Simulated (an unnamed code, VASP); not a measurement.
## One calculation of W, two programs

POSCAR

```
W
1.0
    0.0000000000     -2.0300000000     -2.0300000000
    0.0000000000      2.0300000000     -2.0300000000
    4.0600000000      0.0000000000      0.0000000000
W
2
Direct
    0.4651671536      0.5000000000      0.5000000000
    0.0348328464      0.0000000000      0.0000000000
```

The input INCAR.step1:

```
PREC = Accurate
ENCUT = 550
ISMEAR = 0
SIGMA = 0.15
LREAL = F
LASPH = T
NELM = 120
NBANDS = 21
GGA = PE
ALGO = Normal
EDIFF = 1E-5
LWAVE = T
LCHARG = F
GGA_COMPAT = F
```

INCAR.step2

```
PREC = Accurate
ENCUT = 550
EDIFF = 1E-6
ISMEAR = 0
SIGMA = 0.15
LREAL = F
LASPH = T
NELM = 120
ALGO = Normal
ISIF = 2
LWAVE = F
LCHARG = T
METAGGA = R2SCAN
LMIXTAU = T
LELF = T
LVHAR = T
NBANDS = 21
ISTART = 1
GGA_COMPAT = F
```

Contents of KPOINTS:

```
Automatic mesh
0
Gamma
  16 16 12
```

Input for the unnamed code:

```yaml
crystal:
  lattice:
    - [0.0, -2.03, -2.03]
    - [0.0, 2.03, -2.03]
    - [4.06, 0.0, 0.0]
  atoms:
    - { symbol: W, position: [0.4651671536, 0.5, 0.5] }
    - { symbol: W, position: [0.0348328464, 0.0, 0.0] }
basis:
  ecutwfc: 500
kpoints:
  mp_grid: { grid: [16, 16, 12] }
hamiltonian:
  xc: r2scan
scf:
  occupations: { method: gaussian, width: 0.15 }
output:
  forces: true
  stress: true
  eigenvalues: true
```

Change from the starting cell: mode 4 (92.5 1/cm) frozen in, largest displacement -0.100 Å.

Alike in both runs: task single point; functional r2SCAN; k mesh 16 × 16 × 12; occupations gaussian, width 0.15 eV; no spin polarisation.

|  | VASP | unnamed code |
| --- | --- | --- |
| version | VASP 6.6.1 | unnamed code |
| potentials or method | VASP PAW PBE potentials, release 64 (W_sv) | scalar-relativistic, plane waves, PAW |
| plane-wave cutoff (eV) | 550 | 500 |
| valence electrons in the cell | 28 | 28 |

|  | VASP | unnamed code | unnamed code less VASP |
| --- | --- | --- | --- |
| gap on the k mesh at the Fermi level (eV) | none | none | - |
| pressure (GPa) | -5.9 | -6.9 | -0.98 |
| traceless stress, the component that is largest in VASP (GPa) | -5.33 | -5.24 | +0.092 |
| rms of the force components (eV/Å) | 0.272 | 0.275 | +0.0026 |

VASP's potentials were made for PBE, not for r2SCAN. Atom by atom the forces differ by 0.003 eV/Å (rms over components). A gap of «none» marks a metal or a gap that the smearing closes. With one functional, cell and mesh, what is left measures potentials, basis and numerics.

Neither program's run includes spin-orbit coupling.

Time and hardware:

|  | unnamed code | VASP |
| --- | --- | --- |
| wall time | 23 s | not given |
| run on | 2 threads | 1 core |
| processor | Arm Neoverse V1 | Intel Xeon 6975P-C (Granite Rapids) |
| launch command | `dft run input.yaml --threads 2 --pin off --max-ram 5120MiB --backend cpu --events-out ev --progress --plain --runs-dir out` | `mpirun -np 1 vasp_std > vasp.out` |

Each run was timed once on a host shared with other jobs, which can slow it. A time includes anything else that the run computed. The unnamed code was a development build.
